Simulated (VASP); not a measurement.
# H (Pm-3m) in VASP: single point with PBEsol

Aim: the single point of H with PBEsol.

All numbers are computed with VASP 6.6.1; they aren't measurements. Logs are shortened: lines on timing, memory, paths and dates and some standing lists are left out, and cuts for length are marked.

## 1. The cell of the first run

It takes space group Pm-3m (No. 221, cubic). Conventional cell: a = 4.621 Å, b = 4.621 Å, c = 4.621 Å, α = 90.00°, β = 90.00°, γ = 90.00°. H (site symmetry 4/mmm) has 8 H at 3.27 Å within 4.3 Å.

## 2. Single point, PBEsol

The input, INCAR:

```
PREC     = Accurate       # precision mode
ENCUT    = 500            # plane-wave cutoff, eV
EDIFF    = 1E-6           # SCF threshold, eV
ISMEAR   = 1              # smearing method
SIGMA    = 0.1            # smearing width, eV
LREAL    = False          # projectors in reciprocal space
LASPH    = True           # aspherical terms in the spheres
NELM     = 120            # most SCF steps
ALGO     = Normal         # electronic algorithm
ISIF     = 2              # what is computed and relaxed
LWAVE    = False          # write WAVECAR
LCHARG   = True           # write CHGCAR
GGA      = PS             # functional
LELF     = True           # ELF
LVHAR    = True         
NBANDS   = 8              # bands
GGA_COMPAT= False
```

The input, KPOINTS:

```
Automatic mesh
0
Gamma
  4 4 4
```

The input, POSCAR:

```
H
1.0
    4.6211900000      0.0000000000      0.0000000000
    0.0000000000      4.6211900000      0.0000000000
    0.0000000000      0.0000000000      4.6211900000
H
3
Direct
    0.5000000000      0.0000000000      0.5000000000
    0.0000000000      0.5000000000      0.5000000000
    0.5000000000      0.5000000000      0.0000000000
```

Potentials or basis: VASP PAW PBE potentials, release 64 (H).

The run is started by

```sh
$ cat potpaw_PBE.64/H/POTCAR > POTCAR
$ mpirun -np 1 vasp_std > vasp.out
```

OUTCAR:

```text
PREC = Accurate
   ENCUT = 500
   EDIFF = 1E-6
   ISMEAR = 1
   LREAL = False
   LASPH = True
   NELM = 120
   ISIF = 2
   GGA = PS

 ion  position               nearest neighbor table
   1  0.500  0.000  0.500-
   2  0.000  0.500  0.500-
   3  0.500  0.500  0.000-

  LATTYP: Found a simple cubic cell.
 ALAT       =     4.6211900000

  Lattice vectors:

 A1 = (   4.6211900000,   0.0000000000,   0.0000000000)
 A2 = (   0.0000000000,   4.6211900000,   0.0000000000)
 A3 = (   0.0000000000,   0.0000000000,   4.6211900000)

Analysis of symmetry for initial positions (statically):
=====================================================================
 Subroutine PRICEL returns:
 Original cell was already a primitive cell.

 Routine SETGRP: Setting up the symmetry group for a
 simple cubic supercell.

 Subroutine GETGRP returns: Found 48 space group operations
 (whereof 48 operations were pure point group operations)
 out of a pool of 48 trial point group operations.

The static configuration has the point symmetry O_h .

Analysis of symmetry for dynamics (positions and initial velocities):
=====================================================================
 Subroutine PRICEL returns:
 Original cell was already a primitive cell.

 Routine SETGRP: Setting up the symmetry group for a
 simple cubic supercell.

 Subroutine GETGRP returns: Found 48 space group operations
 (whereof 48 operations were pure point group operations)
 out of a pool of 48 trial point group operations.

The dynamic configuration has the point symmetry O_h .

 Subroutine INISYM returns: Found 48 space group operations
 (whereof 48 operations are pure point group operations),
 and found     1 'primitive' translations

----------------------------------------------------------------------------------------

                                     Primitive cell

  volume of cell :      98.6873

  direct lattice vectors                    reciprocal lattice vectors
     4.621190000  0.000000000  0.000000000     0.216394478  0.000000000  0.000000000
     0.000000000  4.621190000  0.000000000     0.000000000  0.216394478  0.000000000
     0.000000000  0.000000000  4.621190000     0.000000000  0.000000000  0.216394478

  length of vectors
     4.621190000  4.621190000  4.621190000     0.216394478  0.216394478  0.216394478

  position of ions in fractional coordinates (direct lattice)
     0.500000000  0.000000000  0.500000000
     0.000000000  0.500000000  0.500000000
     0.500000000  0.500000000  0.000000000

  ion indices of the primitive-cell ions
   primitive index   ion index
                 1           1
                 2           2
                 3           3

----------------------------------------------------------------------------------------

 KPOINTS: Automatic mesh

Automatic generation of k-mesh.
 Grid dimensions read from file:
 generate k-points for:    4    4    4

 Generating k-lattice:

  Cartesian coordinates                     Fractional coordinates (reciprocal lattice)
     0.054098620  0.000000000  0.000000000     0.250000000  0.000000000  0.000000000
     0.000000000  0.054098620  0.000000000     0.000000000  0.250000000  0.000000000
     0.000000000  0.000000000  0.054098620     0.000000000  0.000000000  0.250000000

  Length of vectors
     0.054098620  0.054098620  0.054098620

  Shift w.r.t. Gamma in fractional coordinates (k-lattice)
     0.000000000  0.000000000  0.000000000

 Subroutine IBZKPT returns following result:
 ===========================================

 Found     10 irreducible k-points:

 Following reciprocal coordinates:
            Coordinates               Weight
  0.000000  0.000000  0.000000      1.000000
  0.250000  0.000000  0.000000      6.000000
  0.500000  0.000000  0.000000      3.000000
  0.250000  0.250000  0.000000     12.000000
  0.500000  0.250000  0.000000     12.000000
  0.500000  0.500000  0.000000      3.000000
  0.250000  0.250000  0.250000      8.000000
  0.500000  0.250000  0.250000     12.000000
  0.500000  0.500000  0.250000      6.000000
  0.500000  0.500000  0.500000      1.000000
   k-points           NKPTS =     10   k-points in BZ     NKDIM =     10   number of bands    NBANDS=      8
   number of dos      NEDOS =    301   number of ions     NIONS =      3
   total plane-waves  NPLWV =  46656
   dimension x,y,z NGX =    36 NGY =   36 NGZ =   36
   dimension x,y,z NGXF=    72 NGYF=   72 NGZF=   72
   ions per type =               3
   NGX,Y,Z   is equivalent  to a cutoff of  12.95, 12.95, 12.95 a.u.
   NGXF,Y,Z  is equivalent  to a cutoff of  25.90, 25.90, 25.90 a.u.
 SYSTEM =  unknown system
   PREC   = accura    normal or accurate (medium, high low for compatibility)
   ISTART =      0    job   : 0-new  1-cont  2-samecut
   ICHARG =      2    charge: 1-file 2-atom 10-const
   ISPIN  =      1    spin polarized calculation?
   LNONCOLLINEAR =      F non collinear calculations
   LSORBIT =      F    spin-orbit coupling
   LASPH  =      T    aspherical Exc in radial PAW
   ENCUT  =  500.0 eV  36.75 Ry    6.06 a.u.   8.43  8.43  8.43*2*pi/ulx,y,z
   NELM   =    120;   NELMIN=  2; NELMDL= -5     # of ELM steps
   EDIFF  = 0.1E-05   stopping-criterion for ELM
   LREAL  =      F    real-space projection
   EDIFFG = 0.1E-04   stopping-criterion for IOM
   NSW    =      0    number of steps for IOM
   IBRION =     -1    ionic relax: 0-MD 1-quasi-New 2-CG
   NFREE  =      0    steps in history (QN), initial steepest desc. (CG)
   ISIF   =      2    stress and relaxation
   ISYM   =      2    0-nonsym 1-usesym 2-fastsym
   POTIM  = 0.5000    time-step for ionic-motion
   TEBEG  =    0.0;   TEEND  =   0.0 temperature during run
   PSTRESS=    0.0 pullay stress
   NELECT =       3.0000    total number of electrons
   NUPDOWN=      -1.0000    fix difference up-down
   EMIN   =  10.00;   EMAX   =-10.00  energy-range for DOS
   EFERMI =   0.00;   METHOD = LEGACY
   ISMEAR =     1;   SIGMA  =   0.10  broadening in eV -4-tet -1-fermi 0-gaus
   EFERMI_NEDOS =   21; number of points for ismear=-14 and -15
   IALGO  =     38    algorithm
   IMIX   =      4    mixing-type and parameters
     AMIX     =   0.40;   BMIX     =  1.00
     AMIX_MAG =   1.60;   BMIX_MAG =  1.00
  volume/ion in A,a.u.               =      32.90       221.99
  Fermi-wavevector in a.u.,A,eV,Ry     =   0.510930  0.965518  3.551794  0.261049
  Thomas-Fermi vector in A             =   1.524174
   LORBIT       =      0    0 simple, 1 ext, 2 COOP (PROOUT), +10 PAW based schemes
   GGA     = PS    functional components
   LHFCALC =     F    Hartree Fock is set to
   AEXX    =    0.0000 exact exchange contribution
   IVDW    =     0    specifies the selected vdW correction
   LEPSILON=     F    determine dielectric tensor
   LRPA    =     F    only Hartree local field effects (RPA)
 non-spin polarized calculation
 Methfessel and Paxton  Order N= 1 SIGMA  =   0.10
  energy-cutoff  :      500.00
  volume of cell :       98.69
 maximum number of plane-waves:      2522
 NGX is ok and might be reduce to    36
   NGX = 17   NGY = 17   NGZ = 17

 number of electron       3.0000002 magnetization

 Free energy of the ion-electron system (eV)
  ---------------------------------------------------
  ext. energy  EPLUGINS =         0.00000000
  ---------------------------------------------------
  free energy    TOTEN  =        -1.09089056 eV

  energy without entropy =       -1.08493023  energy(sigma->0) =       -1.08890379

 E-fermi :  -5.6867     XC(G=0):  -4.2482

 val. band max:       -5.6880978471   @ k =   0.5000   0.5000   0.2500
 cond. band min:      -5.6671453198   @ k =   0.5000   0.5000   0.2500
 fundamental gap:      0.0209525272
 Fermi energy:        -5.6866648666

 k-point     1 :       0.0000    0.0000    0.0000
  band No.  band energies     occupation
      1      -7.3903      2.00000
      2      -4.8967     -0.00000
      3      -4.8967     -0.00000
      4       3.0188      0.00000
      5       3.0720      0.00000
      6       3.0720      0.00000
      7       3.0720      0.00000
      8       6.5628      0.00000

 k-point     2 :       0.2500    0.0000    0.0000
  band No.  band energies     occupation
      1      -7.1216      2.00000
      2      -5.2947     -0.00000
      3      -4.8582     -0.00000
      4       1.9482      0.00000
      5       3.4858      0.00000
      6       3.4858      0.00000
      7       4.2701      0.00000
      8       6.1056      0.00000

 k-point     3 :       0.5000    0.0000    0.0000
  band No.  band energies     occupation
      1      -6.6337      2.00000
      2      -5.9142      2.00595
      3      -4.8185     -0.00000
      4       1.7075      0.00000
      5       4.2318      0.00000
      6       4.3792      0.00000
      7       4.3792      0.00000
      8       5.3285      0.00000

 k-point     4 :       0.2500    0.2500    0.0000
  band No.  band energies     occupation
      1      -6.8646      2.00000
      2      -5.3566     -0.00003
      3      -5.0679     -0.00000
      4       1.5031      0.00000
      5       3.6837      0.00000
      6       3.7200      0.00000
      7       3.9009      0.00000
      8       4.6424      0.00000

 k-point     5 :       0.5000    0.2500    0.0000
  band No.  band energies     occupation
      1      -6.3871      2.00000
      2      -5.8291      2.06169
      3      -5.0934     -0.00000
      4       1.3101      0.00000
      5       2.9943      0.00000
      6       3.8422      0.00000
      7       4.2277      0.00000
      8       4.8121      0.00000

 k-point     6 :       0.5000    0.5000    0.0000
  band No.  band energies     occupation
      1      -5.7772      2.02462
      2      -5.7380      1.75452
      3      -5.7380      1.75452
      4       0.8562      0.00000
      5       2.6190      0.00000
      6       3.6743      0.00000
      7       3.6743      0.00000
      8       5.9584      0.00000

 k-point     7 :       0.2500    0.2500    0.2500
  band No.  band energies     occupation
      1      -6.6254      2.00000
      2      -5.2985     -0.00000
      3      -5.2985     -0.00000
      4       1.3340      0.00000
      5       2.9703      0.00000
      6       3.2317      0.00000
      7       3.2317      0.00000
      8       6.1714      0.00000

 k-point     8 :       0.5000    0.2500    0.2500
  band No.  band energies     occupation
      1      -6.1768      2.00000
      2      -5.7506      1.87370
      3      -5.2384     -0.00000
      4       1.3939      0.00000
      5       2.0616      0.00000
      6       2.7607      0.00000
      7       3.3003      0.00000
      8       6.1598      0.00000

 k-point     9 :       0.5000    0.5000    0.2500
  band No.  band energies     occupation
      1      -5.6881      1.02425
      2      -5.6671      0.67650
      3      -5.6671      0.67650
      4       1.2320      0.00000
      5       1.6241      0.00000
      6       2.5770      0.00000
      7       2.5770      0.00000
      8       5.1915      0.00000

 k-point    10 :       0.5000    0.5000    0.5000
  band No.  band energies     occupation
      1      -5.5926     -0.03553
      2      -5.5926     -0.03553
      3      -5.5926     -0.03553
      4       0.9507      0.00000
      5       1.8942      0.00000
      6       1.8942      0.00000
      7       1.8942      0.00000
      8       3.6581      0.00000

------------------------ aborting loop because EDIFF is reached ----------------------------------------

  FORCE on cell =-STRESS in cart. coord.  units (eV):
  Direction    XX          YY          ZZ          XY          YZ          ZX
  --------------------------------------------------------------------------------------
  -------------------------------------------------------------------------------------
  Total       -1.9526760     -1.9526760     -1.9526760      0.0000000      0.0000000     -0.0000000
  in kB      -31.7014616    -31.7014616    -31.7014616      0.0000000      0.0000000     -0.0000000
  external PRESSURE =     -31.7014616 kB  Pullay stress =       0.0000000 kB

 VOLUME and BASIS-vectors are now :
 -----------------------------------------------------------------------------
  energy-cutoff  :      500.00
  volume of cell :       98.69
      direct lattice vectors                 reciprocal lattice vectors
     4.621190000  0.000000000  0.000000000     0.216394478  0.000000000  0.000000000
     0.000000000  4.621190000  0.000000000     0.000000000  0.216394478  0.000000000
     0.000000000  0.000000000  4.621190000     0.000000000  0.000000000  0.216394478

 POSITION                                       TOTAL-FORCE (eV/Angst)
 -----------------------------------------------------------------------------------
      2.31060      0.00000      2.31060         0.000000      0.000000      0.000000
      0.00000      2.31060      2.31060         0.000000      0.000000      0.000000
      2.31060      2.31060      0.00000         0.000000      0.000000      0.000000
 -----------------------------------------------------------------------------------
    total drift:                                0.000000      0.000000      0.000000

  FREE ENERGIE OF THE ION-ELECTRON SYSTEM (eV)
  ---------------------------------------------------
  free  energy   TOTEN  =        -1.0908905614 eV

  energy  without entropy=       -1.0849302328  energy(sigma->0) =       -1.08890379
```

Wall time 13 s (1 thread of AMD EPYC 7R43 (Zen 3), shared host); peak memory 0.15 GiB.

What came out:

```
Free energy            : -1.0909 eV
Pressure               : -3.2 GPa
Band gap on the k mesh : zero (an odd number of electrons rules out a gap without spin polarisation)
```

Caveat: the cell stands under tension; the nearest neighbours stand farther apart than a usual bond; the PAW data sets were made with another functional, which shifts forces and pressure a little; an odd number of electrons without spin polarisation forces a metal; a magnetic or distorted state may lie lower.

The gap in the log of VASP goes by the Fermi energy; the results here count the filled bands.